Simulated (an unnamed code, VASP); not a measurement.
# Two plane-wave programs on Cr

```
CELL_PARAMETERS angstrom
-2.74450 2.74504 1.14984
2.74504 -2.74450 1.14984
1.67743 1.67743 -1.14883
ATOMIC_POSITIONS crystal
Cr 0.00002 0.99998 0.00000
Cr 0.74998 0.25002 0.50000
```

Alike in both runs: task single point; functional LDA; k mesh 17 × 17 × 15; occupations fermi-dirac, width 0.1 eV; no spin polarisation.

|  | VASP | unnamed code |
| --- | --- | --- |
| version | VASP 6.6.1 | unnamed code |
| potentials or method | VASP PAW LDA potentials, release 64 (Cr_pv), cutoff 500 eV | plane waves (420 eV) with PAW, scalar-relativistic |
| valence electrons in the cell | 24 | 28 |

```csv
,VASP,unnamed code,unnamed code less VASP
pressure (GPa),12.7,12.6,-0.14
"traceless stress, the component that is largest in VASP (GPa)",-0.42,-0.41,+0.013
```

LDA's correlation is that of Perdew and Zunger in VASP and of Perdew and Wang (1992) in the unnamed code. VASP's potentials hold 24 valence electrons a cell and the unnamed code's 28, so a difference there can come from the potentials and not from the codes.

How long it took:

|  | VASP | unnamed code |
| --- | --- | --- |
| wall time | not given | 18 s |
| run on | 1 core | 2 threads |
| processor | Intel Xeon 8259CL | Arm Neoverse V1 |
| launch command | `mpirun -np 1 vasp_std > vasp.out` | `dft run input.yaml --threads 2 --pin off --max-ram 5120MiB --backend cpu --events-out ev --progress --plain --runs-dir out` |

Each run was timed once on a shared host, so it is rough. A run may also have computed things that aren't shown. The unnamed code was a development build. These times show the scale of the cost.
